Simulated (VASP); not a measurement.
# Be3Cd in VASP: single point with PBE

Aim: the single point of Be3Cd with PBE.

Program: VASP 6.6.1. These are calculated values, not measurements. Logs are shortened: lines on timing, memory, paths and dates and some standing lists are left out, and cuts for length are marked.

**1. The cell of the first run**

The cell holds a sheet with vacuum, 4 atoms: a = 4.759 Å, b = 4.759 Å, c = 14.000 Å, α = 90.00°, β = 90.00°, γ = 120.00°.

The cell was generated, and may not be a known phase.

**2. Single point, PBE**

INCAR reads:

```
PREC     = Accurate       # precision mode
ENCUT    = 520            # plane-wave cutoff, eV
EDIFF    = 1E-6           # SCF threshold, eV
ISMEAR   = 0              # smearing method
SIGMA    = 0.1            # smearing width, eV
LREAL    = F              # projectors in reciprocal space
LASPH    = T              # aspherical terms in the spheres
NELM     = 120            # most SCF steps
ALGO     = Normal         # electronic algorithm
ISIF     = 2              # what is computed and relaxed
LWAVE    = F              # write WAVECAR
LCHARG   = F              # write CHGCAR
LDIPOL   = T            
IDIPOL   = 3            
DIPOL    = 0.5 0.5 0.500
GGA      = PE             # functional
NBANDS   = 17             # bands
GGA_COMPAT= F            
NELMDL   = -8
```

KPOINTS reads:

```
Automatic mesh
0
Gamma
  6 6 1
```

POSCAR reads:

```
Be3Cd
1.0
    4.7586580000      0.0000000000      0.0000000000
   -2.3793290000      4.1211180000      0.0000000000
    0.0000000000      0.0000000000     14.0000000000
Be Cd
3 1
Direct
    0.5000000000      0.0000000000      0.5000000000
    0.0000000000      0.5000000000      0.5000000000
    0.5000000000      0.5000000000      0.5000000000
    0.0000000000      0.0000000000      0.5000000000
```

Potentials or basis: VASP PAW PBE potentials, release 64 (Be, Cd).

On the command line:

```console
$ cat potpaw_PBE.64/Be/POTCAR potpaw_PBE.64/Cd/POTCAR > POTCAR
$ mpirun -np 1 vasp_std > vasp.out
```

OUTCAR:

```text
PREC = Accurate
   ENCUT = 520
   EDIFF = 1E-6
   ISMEAR = 0
   LREAL = F
   LASPH = T
   NELM = 120
   ISIF = 2
   GGA = PE
   NELMDL = -8

 ion  position               nearest neighbor table
   1  0.500  0.000  0.500-   2 2.38   3 2.38   3 2.38   2 2.38   4 2.38   4 2.38
   2  0.000  0.500  0.500-   1 2.38   4 2.38   4 2.38   1 2.38   3 2.38   3 2.38
   3  0.500  0.500  0.500-   1 2.38   4 2.38   1 2.38   4 2.38   2 2.38   2 2.38
   4  0.000  0.000  0.500-   2 2.38   3 2.38   2 2.38   3 2.38   1 2.38   1 2.38

  LATTYP: Found a hexagonal cell.
 ALAT       =     4.7586580000
 C/A-ratio  =     2.9420059185

  Lattice vectors:

 A1 = (   4.7586580000,   0.0000000000,   0.0000000000)
 A2 = (  -2.3793290000,   4.1211180000,   0.0000000000)
 A3 = (   0.0000000000,   0.0000000000,  14.0000000000)

Analysis of symmetry for initial positions (statically):
=====================================================================
 Subroutine PRICEL returns:
 Original cell was already a primitive cell.

 Routine SETGRP: Setting up the symmetry group for a
 hexagonal supercell.

 Subroutine GETGRP returns: Found 24 space group operations
 (whereof 24 operations were pure point group operations)
 out of a pool of 24 trial point group operations.

The static configuration has the point symmetry D_6h.

Analysis of symmetry for dynamics (positions and initial velocities):
=====================================================================
 Subroutine PRICEL returns:
 Original cell was already a primitive cell.

 Routine SETGRP: Setting up the symmetry group for a
 hexagonal supercell.

 Subroutine GETGRP returns: Found 24 space group operations
 (whereof 24 operations were pure point group operations)
 out of a pool of 24 trial point group operations.

The dynamic configuration has the point symmetry D_6h.

 Subroutine INISYM returns: Found 24 space group operations
 (whereof 24 operations are pure point group operations),
 and found     1 'primitive' translations

----------------------------------------------------------------------------------------

                                     Primitive cell

  volume of cell :     274.5539

  direct lattice vectors                    reciprocal lattice vectors
     4.758658000  0.000000000  0.000000000     0.210143280  0.121326300  0.000000000
    -2.379329000  4.121118000  0.000000000     0.000000000  0.242652601  0.000000000
     0.000000000  0.000000000 14.000000000     0.000000000  0.000000000  0.071428571

  length of vectors
     4.758658000  4.758657380 14.000000000     0.242652569  0.242652601  0.071428571

  position of ions in fractional coordinates (direct lattice)
     0.500000000  0.000000000  0.500000000
     0.000000000  0.500000000  0.500000000
     0.500000000  0.500000000  0.500000000
     0.000000000  0.000000000  0.500000000

  ion indices of the primitive-cell ions
   primitive index   ion index
                 1           1
                 2           2
                 3           3
                 4           4

----------------------------------------------------------------------------------------

 KPOINTS: Automatic mesh

Automatic generation of k-mesh.
 Grid dimensions read from file:
 generate k-points for:    6    6    1

 Generating k-lattice:

  Cartesian coordinates                     Fractional coordinates (reciprocal lattice)
     0.035023880  0.020221050  0.000000000     0.166666667  0.000000000  0.000000000
     0.000000000  0.040442100  0.000000000     0.000000000  0.166666667  0.000000000
     0.000000000  0.000000000  0.071428571     0.000000000  0.000000000  1.000000000

  Length of vectors
     0.040442095  0.040442100  0.071428571

  Shift w.r.t. Gamma in fractional coordinates (k-lattice)
     0.000000000  0.000000000  0.000000000

 Subroutine IBZKPT returns following result:
 ===========================================

 Found      7 irreducible k-points:

 Following reciprocal coordinates:
            Coordinates               Weight
  0.000000  0.000000  0.000000      1.000000
  0.166667  0.000000  0.000000      6.000000
  0.333333  0.000000  0.000000      6.000000
  0.500000  0.000000  0.000000      3.000000
  0.166667  0.166667  0.000000      6.000000
  0.333333  0.166667  0.000000     12.000000
  0.333333  0.333333  0.000000      2.000000
   k-points           NKPTS =      7   k-points in BZ     NKDIM =      7   number of bands    NBANDS=     17
   number of dos      NEDOS =    301   number of ions     NIONS =      4
   total plane-waves  NPLWV = 139968
   dimension x,y,z NGX =    36 NGY =   36 NGZ =  108
   dimension x,y,z NGXF=    72 NGYF=   72 NGZF=  216
   ions per type =               3   1
   NGX,Y,Z   is equivalent  to a cutoff of  12.58, 12.58, 12.82 a.u.
   NGXF,Y,Z  is equivalent  to a cutoff of  25.15, 25.15, 25.65 a.u.
 SYSTEM =  unknown system
   PREC   = accura    normal or accurate (medium, high low for compatibility)
   ISTART =      0    job   : 0-new  1-cont  2-samecut
   ICHARG =      2    charge: 1-file 2-atom 10-const
   ISPIN  =      1    spin polarized calculation?
   LNONCOLLINEAR =      F non collinear calculations
   LSORBIT =      F    spin-orbit coupling
   LASPH  =      T    aspherical Exc in radial PAW
   ENCUT  =  520.0 eV  38.22 Ry    6.18 a.u.   8.85  8.85 26.03*2*pi/ulx,y,z
   NELM   =    120;   NELMIN=  2; NELMDL= -8     # of ELM steps
   EDIFF  = 0.1E-05   stopping-criterion for ELM
   LREAL  =      F    real-space projection
   EDIFFG = 0.1E-04   stopping-criterion for IOM
   NSW    =      0    number of steps for IOM
   IBRION =     -1    ionic relax: 0-MD 1-quasi-New 2-CG
   NFREE  =      0    steps in history (QN), initial steepest desc. (CG)
   ISIF   =      2    stress and relaxation
   ISYM   =      2    0-nonsym 1-usesym 2-fastsym
   POTIM  = 0.5000    time-step for ionic-motion
   TEBEG  =    0.0;   TEEND  =   0.0 temperature during run
   PSTRESS=    0.0 pullay stress
   NELECT =      18.0000    total number of electrons
   NUPDOWN=      -1.0000    fix difference up-down
   EMIN   =  10.00;   EMAX   =-10.00  energy-range for DOS
   EFERMI =   0.00;   METHOD = LEGACY
   ISMEAR =     0;   SIGMA  =   0.10  broadening in eV -4-tet -1-fermi 0-gaus
   EFERMI_NEDOS =   21; number of points for ismear=-14 and -15
   IALGO  =     38    algorithm
   IMIX   =      4    mixing-type and parameters
     AMIX     =   0.40;   BMIX     =  1.00
     AMIX_MAG =   1.60;   BMIX_MAG =  1.00
  volume/ion in A,a.u.               =      68.64       463.20
  Fermi-wavevector in a.u.,A,eV,Ry     =   0.660120  1.247447  5.928860  0.435759
  Thomas-Fermi vector in A             =   1.732469
   LORBIT       =      0    0 simple, 1 ext, 2 COOP (PROOUT), +10 PAW based schemes
   GGA     = PE    functional components
   LHFCALC =     F    Hartree Fock is set to
   AEXX    =    0.0000 exact exchange contribution
   IVDW    =     0    specifies the selected vdW correction
   LEPSILON=     F    determine dielectric tensor
   LRPA    =     F    only Hartree local field effects (RPA)
 non-spin polarized calculation
 Gauss-broadening in eV      SIGMA  =   0.10
  energy-cutoff  :      520.00
  volume of cell :      274.55
 maximum number of plane-waves:      7419
 NGX is ok and might be reduce to    36

 dipolmoment           0.000000      0.000000     -0.000000 electrons x Angstroem

 number of electron      17.9999994 magnetization

 dipolmoment           0.000000      0.000000      0.000000 electrons x Angstroem

 Free energy of the ion-electron system (eV)
  ---------------------------------------------------
  ext. energy  EPLUGINS =         0.00000000
  ---------------------------------------------------
  free energy    TOTEN  =        -8.65327462 eV

  energy without entropy =       -8.63663933  energy(sigma->0) =       -8.64495698

 E-fermi :  -2.9574     XC(G=0):  -3.0736

 val. band max:       -3.0056933296   @ k =   0.3333   0.0000   0.0000
 cond. band min:      -2.9421100399   @ k =   0.1667   0.1667   0.0000
 fundamental gap:      0.0635832897
 Fermi energy:        -2.9574420182

 k-point     1 :       0.0000    0.0000    0.0000
  band No.  band energies     occupation
      1     -11.9242      2.00000
      2     -11.9242      2.00000
      3     -11.9101      2.00000
      4     -11.5562      2.00000
      5     -11.5562      2.00000
      6      -9.3904      2.00000
      7      -4.1558      2.00000
      8      -4.0928      2.00000
      9      -3.7332      2.00000
     10      -3.7332      2.00000
     11       0.6010      0.00000
     12       0.7670      0.00000
     13       0.9367      0.00000
     14       0.9367      0.00000
     15       1.6987      0.00000
     16       2.3302      0.00000
     17       2.9146      0.00000

 k-point     2 :       0.1667    0.0000    0.0000
  band No.  band energies     occupation
      1     -11.9518      2.00000
      2     -11.9277      2.00000
      3     -11.8767      2.00000
      4     -11.5694      2.00000
      5     -11.5594      2.00000
      6      -9.2310      2.00000
      7      -4.8201      2.00000
      8      -4.0297      2.00000
      9      -3.8343      2.00000
     10      -3.8151      2.00000
     11       0.9716      0.00000
     12       1.1667      0.00000
     13       1.3353      0.00000
     14       1.8041      0.00000
     15       1.9570      0.00000
     16       2.1343      0.00000
     17       2.7522      0.00000

 k-point     3 :       0.3333    0.0000    0.0000
  band No.  band energies     occupation
      1     -12.0069      2.00000
      2     -11.9347      2.00000
      3     -11.8121      2.00000
      4     -11.5951      2.00000
      5     -11.5656      2.00000
      6      -8.7182      2.00000
      7      -6.3945      2.00000
      8      -4.0135      2.00000
      9      -3.9815      2.00000
     10      -3.0057      1.50500
     11      -0.0412      0.00000
     12       1.6696      0.00000
     13       2.1732      0.00000
     14       2.3586      0.00000
     15       2.4898      0.00000
     16       2.5828      0.00000
     17       3.0978      0.00000

 k-point     4 :       0.5000    0.0000    0.0000
  band No.  band energies     occupation
      1     -12.0341      2.00000
      2     -11.9383      2.00000
      3     -11.7812      2.00000
      4     -11.6077      2.00000
      5     -11.5687      2.00000
      6      -7.9662      2.00000
      7      -7.5553      2.00000
      8      -4.0941      2.00000
      9      -3.9537      2.00000
     10      -1.7857      0.00000
     11      -1.6521      0.00000
     12       2.3795      0.00000
     13       2.6482      0.00000
     14       2.6494      0.00000
     15       2.8483      0.00000
     16       3.2880      0.00000
     17       3.3276      0.00000

 k-point     5 :       0.1667    0.1667    0.0000
  band No.  band energies     occupation
      1     -11.9846      2.00000
      2     -11.9424      2.00000
      3     -11.8279      2.00000
      4     -11.5863      2.00000
      5     -11.5664      2.00000
      6      -8.8927      2.00000
      7      -5.5797      2.00000
      8      -5.2281      2.00000
      9      -3.2713      1.99999
     10      -2.9421      0.82834
     11       0.8706      0.00000
     12       0.9465      0.00000
     13       1.3907      0.00000
     14       1.4576      0.00000
     15       2.4578      0.00000
     16       2.8640      0.00000
     17       3.0241      0.00000

 k-point     6 :       0.3333    0.1667    0.0000
  band No.  band energies     occupation
      1     -12.0168      2.00000
      2     -11.9559      2.00000
      3     -11.7837      2.00000
      4     -11.6011      2.00000
      5     -11.5753      2.00000
      6      -8.1837      2.00000
      7      -6.9393      2.00000
      8      -5.6300      2.00000
      9      -2.2614      0.00000
     10      -2.2230      0.00000
     11      -0.7388      0.00000
     12       0.7309      0.00000
     13       1.2163      0.00000
     14       2.3884      0.00000
     15       3.4118      0.00000
     16       3.6733      0.00000
     17       3.9514      0.00000

 k-point     7 :       0.3333    0.3333    0.0000
  band No.  band energies     occupation
      1     -11.9940      2.00000
      2     -11.9940      2.00000
      3     -11.7722      2.00000
      4     -11.5921      2.00000
      5     -11.5921      2.00000
      6      -7.6015      2.00000
      7      -6.8688      2.00000
      8      -6.8688      2.00000
      9      -1.0127      0.00000
     10      -1.0127      0.00000
     11      -0.8615      0.00000
     12      -0.3705      0.00000
     13      -0.3705      0.00000
     14       3.5134      0.00000
     15       3.5134      0.00000
     16       3.5443      0.00000
     17       3.9623      0.00000

------------------------ aborting loop because EDIFF is reached ----------------------------------------

 vacuum level on the upper side and lower side of the slab       (xc-potential included)        -0.117        -0.117

  FORCE on cell =-STRESS in cart. coord.  units (eV):
  Direction    XX          YY          ZZ          XY          YZ          ZX
  --------------------------------------------------------------------------------------
  -------------------------------------------------------------------------------------
  Total       -1.4672002     -1.4671997     -0.0003321      0.0000000     -0.0000000      0.0000000
  in kB       -8.5619441     -8.5619411     -0.0019378      0.0000000     -0.0000000      0.0000000
  external PRESSURE =      -5.7086077 kB  Pullay stress =       0.0000000 kB

 VOLUME and BASIS-vectors are now :
 -----------------------------------------------------------------------------
  energy-cutoff  :      520.00
  volume of cell :      274.55
      direct lattice vectors                 reciprocal lattice vectors
     4.758658000  0.000000000  0.000000000     0.210143280  0.121326300  0.000000000
    -2.379329000  4.121118000  0.000000000     0.000000000  0.242652601  0.000000000
     0.000000000  0.000000000 14.000000000     0.000000000  0.000000000  0.071428571

 POSITION                                       TOTAL-FORCE (eV/Angst)
 -----------------------------------------------------------------------------------
      2.37933      0.00000      7.00000        -0.000000      0.000000      0.000000
     -1.18966      2.06056      7.00000        -0.000000      0.000000      0.000000
      1.18966      2.06056      7.00000        -0.000000      0.000000      0.000000
      0.00000      0.00000      7.00000         0.000000      0.000000      0.000000
 -----------------------------------------------------------------------------------
    total drift:                                0.000000     -0.000000      0.000000

  FREE ENERGIE OF THE ION-ELECTRON SYSTEM (eV)
  ---------------------------------------------------
  free  energy   TOTEN  =        -8.6532746214 eV

  energy  without entropy=       -8.6366393327  energy(sigma->0) =       -8.64495698

 vacuum level on the upper side and lower side of the slab         1.523         1.523
```

Wall time 78 s (1 thread of Intel Xeon 8481C, shared host); peak memory 0.35 GiB.

Results:

- Free energy: -8.6533 eV
- Band gap on the k mesh: zero (bands 9 and 10 overlap by 2.80 eV)

Levels at points of the mesh, in eV from the Fermi level:
```csv
k point,band 5,band 6,band 7,band 8,band 9,band 10,band 11,band 12,band 13,band 14
"(0.00, 0.00, 0.00)",-8.60,-6.43,-1.20,-1.14,-0.78,-0.78,3.56,3.72,3.89,3.89
"(0.50, 0.00, 0.00)",-8.61,-5.01,-4.60,-1.14,-1.00,1.17,1.31,5.34,5.61,5.61
```

The gap in the log of VASP goes by the Fermi energy; the results here count the filled bands.